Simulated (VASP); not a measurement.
# SnO2 (Pmmm) in VASP: single point with PBE

Aim: the single point of SnO2 with PBE.

Program: VASP 6.6.1. These are calculated values, not measurements. Logs are shortened: lines on timing, memory, paths and dates and some standing lists are left out, and cuts for length are marked.

## 1. The cell of the first run

Symmetry: Pmmm, No. 47, orthorhombic system. The conventional cell has a = 3.023 Å, b = 4.965 Å, c = 5.977 Å, α = 90.00°, β = 90.00°, γ = 90.00°. Within 2.7 Å of Sn (site symmetry mmm) lie 4 O at 2.02 Å. Within 2.7 Å of O (site symmetry mm2) lie 2 Sn at 2.02 Å and 1 O at 2.68 Å.

## 2. Single point, PBE

The input, INCAR:

```
SYSTEM = SnO2
  PREC = Accurate
  ENCUT = 520
  EDIFF = 1E-6
  ISMEAR = 0
  SIGMA = 0.01
  LREAL = .False.
  LASPH = .True.
  NELM = 80
  ALGO = Normal
  ISIF = 2
  LWAVE = .False.
  LCHARG = .True.
  GGA = PE
  LELF = .True.
  LVHAR = .True.
  NBANDS = 20
```

The input, KPOINTS:

```
Automatic mesh
0
Gamma
  9 6 5
  0 0 0
```

The input, POSCAR:

```
SnO2
1.0
    3.0232700000      0.0000000000      0.0000000000
    0.0000000000      4.9646800000      0.0000000000
    0.0000000000      0.0000000000      5.9769600000
Sn O
1 2
Direct
    0.5000000000      0.5000000000      0.0000000000
    0.0000000000      0.5000000000      0.7757200000
    0.0000000000      0.5000000000      0.2242800000
```

Potentials or basis: VASP PAW PBE potentials, release 64 (Sn_d, O).

On the command line:

```sh
$ cat potpaw_PBE.64/Sn_d/POTCAR potpaw_PBE.64/O/POTCAR > POTCAR
$ mpirun -np 1 vasp_std > vasp.out
```

OUTCAR:

```text
SYSTEM = SnO2
   PREC = Accurate
   ENCUT = 520
   EDIFF = 1E-6
   ISMEAR = 0
   LREAL = .False.
   LASPH = .True.
   NELM = 80
   ISIF = 2
   GGA = PE

 ion  position               nearest neighbor table
   1  0.500  0.500  0.000-   2 2.02   3 2.02   2 2.02   3 2.02
   2  0.000  0.500  0.776-   1 2.02   1 2.02
   3  0.000  0.500  0.224-   1 2.02   1 2.02

  LATTYP: Found a simple orthorhombic cell.
 ALAT       =     3.0232700000
 B/A-ratio  =     1.6421556791
 C/A-ratio  =     1.9769851849

  Lattice vectors:

 A1 = (   3.0232700000,   0.0000000000,   0.0000000000)
 A2 = (   0.0000000000,   4.9646800000,   0.0000000000)
 A3 = (   0.0000000000,   0.0000000000,   5.9769600000)

Analysis of symmetry for initial positions (statically):
=====================================================================
 Subroutine PRICEL returns:
 Original cell was already a primitive cell.

 Routine SETGRP: Setting up the symmetry group for a
 simple orthorhombic supercell.

 Subroutine GETGRP returns: Found  8 space group operations
 (whereof  8 operations were pure point group operations)
 out of a pool of  8 trial point group operations.

The static configuration has the point symmetry D_2h.

Analysis of symmetry for dynamics (positions and initial velocities):
=====================================================================
 Subroutine PRICEL returns:
 Original cell was already a primitive cell.

 Routine SETGRP: Setting up the symmetry group for a
 simple orthorhombic supercell.

 Subroutine GETGRP returns: Found  8 space group operations
 (whereof  8 operations were pure point group operations)
 out of a pool of  8 trial point group operations.

The dynamic configuration has the point symmetry D_2h.

 Subroutine INISYM returns: Found  8 space group operations
 (whereof  8 operations are pure point group operations),
 and found     1 'primitive' translations

----------------------------------------------------------------------------------------

                                     Primitive cell

  volume of cell :      89.7116

  direct lattice vectors                    reciprocal lattice vectors
     3.023270000  0.000000000  0.000000000     0.330767679  0.000000000  0.000000000
     0.000000000  4.964680000  0.000000000     0.000000000  0.201422851  0.000000000
     0.000000000  0.000000000  5.976960000     0.000000000  0.000000000  0.167309134

  length of vectors
     3.023270000  4.964680000  5.976960000     0.330767679  0.201422851  0.167309134

  position of ions in fractional coordinates (direct lattice)
     0.500000000  0.500000000  0.000000000
     0.000000000  0.500000000  0.775720000
     0.000000000  0.500000000  0.224280000

  ion indices of the primitive-cell ions
   primitive index   ion index
                 1           1
                 2           2
                 3           3

----------------------------------------------------------------------------------------

 KPOINTS: Automatic mesh

Automatic generation of k-mesh.
 Grid dimensions read from file:
 generate k-points for:    9    6    5

 Generating k-lattice:

  Cartesian coordinates                     Fractional coordinates (reciprocal lattice)
     0.036751964  0.000000000  0.000000000     0.111111111  0.000000000  0.000000000
     0.000000000  0.033570475  0.000000000     0.000000000  0.166666667  0.000000000
     0.000000000  0.000000000  0.033461827     0.000000000  0.000000000  0.200000000

  Length of vectors
     0.036751964  0.033570475  0.033461827

  Shift w.r.t. Gamma in fractional coordinates (k-lattice)
     0.000000000  0.000000000  0.000000000

 Subroutine IBZKPT returns following result:
 ===========================================

 Found     60 irreducible k-points:

 Following reciprocal coordinates:
            Coordinates               Weight
  0.000000  0.000000  0.000000      1.000000
  0.111111  0.000000  0.000000      2.000000
  0.222222  0.000000  0.000000      2.000000
  0.333333  0.000000  0.000000      2.000000
  0.444444  0.000000  0.000000      2.000000
  0.000000  0.166667  0.000000      2.000000
[... 16 lines left out ...]
  0.222222  0.000000  0.200000      4.000000
  0.333333  0.000000  0.200000      4.000000
 [... further k-points ...]
   k-points           NKPTS =     60   k-points in BZ     NKDIM =     60   number of bands    NBANDS=     20
   number of dos      NEDOS =    301   number of ions     NIONS =      3
   total plane-waves  NPLWV =  46080
   dimension x,y,z NGX =    24 NGY =   40 NGZ =   48
   dimension x,y,z NGXF=    48 NGYF=   80 NGZF=   96
   ions per type =               1   2
   NGX,Y,Z   is equivalent  to a cutoff of  13.20, 13.39, 13.35 a.u.
   NGXF,Y,Z  is equivalent  to a cutoff of  26.39, 26.79, 26.70 a.u.
 SYSTEM =  SnO2
   PREC   = accura    normal or accurate (medium, high low for compatibility)
   ISTART =      0    job   : 0-new  1-cont  2-samecut
   ICHARG =      2    charge: 1-file 2-atom 10-const
   ISPIN  =      1    spin polarized calculation?
   LNONCOLLINEAR =      F non collinear calculations
   LSORBIT =      F    spin-orbit coupling
   LASPH  =      T    aspherical Exc in radial PAW
   ENCUT  =  520.0 eV  38.22 Ry    6.18 a.u.   5.62  9.23 11.11*2*pi/ulx,y,z
   NELM   =     80;   NELMIN=  2; NELMDL= -5     # of ELM steps
   EDIFF  = 0.1E-05   stopping-criterion for ELM
   LREAL  =      F    real-space projection
   EDIFFG = 0.1E-04   stopping-criterion for IOM
   NSW    =      0    number of steps for IOM
   IBRION =     -1    ionic relax: 0-MD 1-quasi-New 2-CG
   NFREE  =      0    steps in history (QN), initial steepest desc. (CG)
   ISIF   =      2    stress and relaxation
   ISYM   =      2    0-nonsym 1-usesym 2-fastsym
   POTIM  = 0.5000    time-step for ionic-motion
   TEBEG  =    0.0;   TEEND  =   0.0 temperature during run
   PSTRESS=    0.0 pullay stress
   NELECT =      26.0000    total number of electrons
   NUPDOWN=      -1.0000    fix difference up-down
   EMIN   =  10.00;   EMAX   =-10.00  energy-range for DOS
   EFERMI =   0.00;   METHOD = LEGACY
   ISMEAR =     0;   SIGMA  =   0.01  broadening in eV -4-tet -1-fermi 0-gaus
   EFERMI_NEDOS =   21; number of points for ismear=-14 and -15
   IALGO  =     38    algorithm
   IMIX   =      4    mixing-type and parameters
     AMIX     =   0.40;   BMIX     =  1.00
     AMIX_MAG =   1.60;   BMIX_MAG =  1.00
  volume/ion in A,a.u.               =      29.90       201.80
  Fermi-wavevector in a.u.,A,eV,Ry     =   1.083386  2.047302 15.969492  1.173725
  Thomas-Fermi vector in A             =   2.219450
   LORBIT       =      0    0 simple, 1 ext, 2 COOP (PROOUT), +10 PAW based schemes
   GGA     = PE    functional components
   LHFCALC =     F    Hartree Fock is set to
   AEXX    =    0.0000 exact exchange contribution
   IVDW    =     0    specifies the selected vdW correction
   LEPSILON=     F    determine dielectric tensor
   LRPA    =     F    only Hartree local field effects (RPA)
 non-spin polarized calculation
 Gauss-broadening in eV      SIGMA  =   0.01
  energy-cutoff  :      520.00
  volume of cell :       89.71
 maximum number of plane-waves:      2439
 NGX is ok and might be reduce to    24

 number of electron      25.9999999 magnetization

 Free energy of the ion-electron system (eV)
  ---------------------------------------------------
  ext. energy  EPLUGINS =         0.00000000
  ---------------------------------------------------
  free energy    TOTEN  =       -16.14528533 eV

  energy without entropy =      -16.14528533  energy(sigma->0) =      -16.14528533

 E-fermi :  -1.2949     XC(G=0):  -6.3531

 val. band max:       -1.3401177048   @ k =   0.4444   0.5000   0.0000
 cond. band min:      -0.0540541972   @ k =   0.0000   0.0000   0.0000
 fundamental gap:      1.2860635076
 Fermi energy:        -1.2949307959

 k-point     1 :       0.0000    0.0000    0.0000
  band No.  band energies     occupation
      1     -22.6747      2.00000
      2     -21.9309      2.00000
      3     -21.8440      2.00000
      4     -21.7393      2.00000
      5     -21.7241      2.00000
      6     -18.4927      2.00000
[... 12 lines left out ...]
     19       9.8510      0.00000
     20      10.8105      0.00000

 k-point     2 :       0.1111    0.0000    0.0000
  band No.  band energies     occupation
      1     -22.5999      2.00000
      2     -21.9277      2.00000
      3     -21.8685      2.00000
      4     -21.8622      2.00000
      5     -21.7166      2.00000
      6     -18.4780      2.00000
[... 12 lines left out ...]
     19      10.1719      0.00000
     20      10.3799      0.00000

 k-point     3 :       0.2222    0.0000    0.0000
  band No.  band energies     occupation
      1     -22.4143      2.00000
      2     -22.1806      2.00000
      3     -21.9196      2.00000
      4     -21.9080      2.00000
      5     -21.6482      2.00000
      6     -18.4390      2.00000
[... 12 lines left out ...]
     19       9.1021      0.00000
     20      10.9754      0.00000

 k-point     4 :       0.3333    0.0000    0.0000
  band No.  band energies     occupation
      1     -22.4749      2.00000
      2     -22.2193      2.00000
      3     -21.9594      2.00000
      4     -21.9104      2.00000
      5     -21.5399      2.00000
      6     -18.3912      2.00000
[... 12 lines left out ...]
     19       9.1723      0.00000
     20      10.8697      0.00000

 k-point     5 :       0.4444    0.0000    0.0000
  band No.  band energies     occupation
      1     -22.6435      2.00000
      2     -22.1092      2.00000
      3     -21.9927      2.00000
      4     -21.9044      2.00000
      5     -21.4429      2.00000
      6     -18.3574      2.00000
[... 12 lines left out ...]
     19      10.4337      0.00000
     20      10.4618      0.00000

 k-point     6 :       0.0000    0.1667    0.0000
  band No.  band energies     occupation
      1     -22.6746      2.00000
      2     -21.9310      2.00000
      3     -21.8440      2.00000
      4     -21.7392      2.00000
      5     -21.7241      2.00000
      6     -18.4907      2.00000
[... 12 lines left out ...]
     19       9.3263      0.00000
     20      10.3737      0.00000

 k-point     7 :       0.1111    0.1667    0.0000
  band No.  band energies     occupation
      1     -22.5998      2.00000
      2     -21.9278      2.00000
      3     -21.8685      2.00000
      4     -21.8623      2.00000
      5     -21.7166      2.00000
      6     -18.4761      2.00000
[... 12 lines left out ...]
     19       9.5813      0.00000
     20       9.9464      0.00000
[... 277 lines left out ...]
 k-point    20 :       0.4444    0.5000    0.0000
  band No.  band energies     occupation
      1     -22.6434      2.00000
      2     -22.1078      2.00000
      3     -21.9932      2.00000
      4     -21.9047      2.00000
      5     -21.4428      2.00000
      6     -18.3550      2.00000
[... 12 lines left out ...]
     19       9.7970      0.00000
     20       9.8681      0.00000

 k-point    21 :       0.0000    0.0000    0.2000
  band No.  band energies     occupation
      1     -22.6742      2.00000
      2     -21.9309      2.00000
      3     -21.8440      2.00000
      4     -21.7392      2.00000
      5     -21.7241      2.00000
      6     -18.4843      2.00000
[... 12 lines left out ...]
     19       9.8295      0.00000
     20      10.7150      0.00000

 k-point    22 :       0.1111    0.0000    0.2000
  band No.  band energies     occupation
      1     -22.5995      2.00000
      2     -21.9277      2.00000
      3     -21.8687      2.00000
      4     -21.8622      2.00000
      5     -21.7166      2.00000
      6     -18.4695      2.00000
[... 12 lines left out ...]
     19      10.0265      0.00000
     20      10.5350      0.00000

 k-point    23 :       0.2222    0.0000    0.2000
  band No.  band energies     occupation
      1     -22.4140      2.00000
      2     -22.1811      2.00000
      3     -21.9196      2.00000
      4     -21.9080      2.00000
      5     -21.6482      2.00000
      6     -18.4306      2.00000
[... 12 lines left out ...]
     19       9.1911      0.00000
     20      10.8388      0.00000

 k-point    24 :       0.3333    0.0000    0.2000
  band No.  band energies     occupation
      1     -22.4755      2.00000
      2     -22.2191      2.00000
      3     -21.9594      2.00000
      4     -21.9104      2.00000
      5     -21.5399      2.00000
      6     -18.3829      2.00000
[... 12 lines left out ...]
     19       9.5855      0.00000
     20      10.8753      0.00000

 [... further k-points ...]
[... 5 lines left out ...]
  --------------------------------------------------------------------------------------
  -------------------------------------------------------------------------------------
  Total        0.5818197      0.2366380      0.4537336     -0.0000000      0.0000000      0.0000000
  in kB       10.3908359      4.2261666      8.1033206     -0.0000000      0.0000000      0.0000000
  external PRESSURE =       7.5734410 kB  Pullay stress =       0.0000000 kB

 VOLUME and BASIS-vectors are now :
 -----------------------------------------------------------------------------
  energy-cutoff  :      520.00
  volume of cell :       89.71
      direct lattice vectors                 reciprocal lattice vectors
     3.023270000  0.000000000  0.000000000     0.330767679  0.000000000  0.000000000
     0.000000000  4.964680000  0.000000000     0.000000000  0.201422851  0.000000000
     0.000000000  0.000000000  5.976960000     0.000000000  0.000000000  0.167309134

 POSITION                                       TOTAL-FORCE (eV/Angst)
 -----------------------------------------------------------------------------------
      1.51164      2.48234      0.00000         0.000000      0.000000      0.000000
      0.00000      2.48234      4.63645        -0.000000      0.000000     -0.094916
      0.00000      2.48234      1.34051         0.000000      0.000000      0.094916
 -----------------------------------------------------------------------------------
    total drift:                                0.000000     -0.000000     -0.000000

  FREE ENERGIE OF THE ION-ELECTRON SYSTEM (eV)
  ---------------------------------------------------
  free  energy   TOTEN  =       -16.1452853286 eV

  energy  without entropy=      -16.1452853286  energy(sigma->0) =      -16.14528533
```

Run time: 2.9 min. Hardware: 1 thread of Oxide Virtual Turin-like, shared host; peak memory 0.22 GiB.

Results:

* Free energy: -16.1453 eV
* Pressure: 0.8 GPa
* Largest force: 0.095 eV/Å
* Band gap on the k mesh: 1.29 eV (least direct gap 1.85 eV)

Forces on the atoms (eV/Å):
```
Sn   0.000  0.000  0.000
O    0.000  0.000 -0.095
O    0.000  0.000  0.095
```

Caveat: spin-orbit coupling is left out, which moves the levels of the heavy elements.
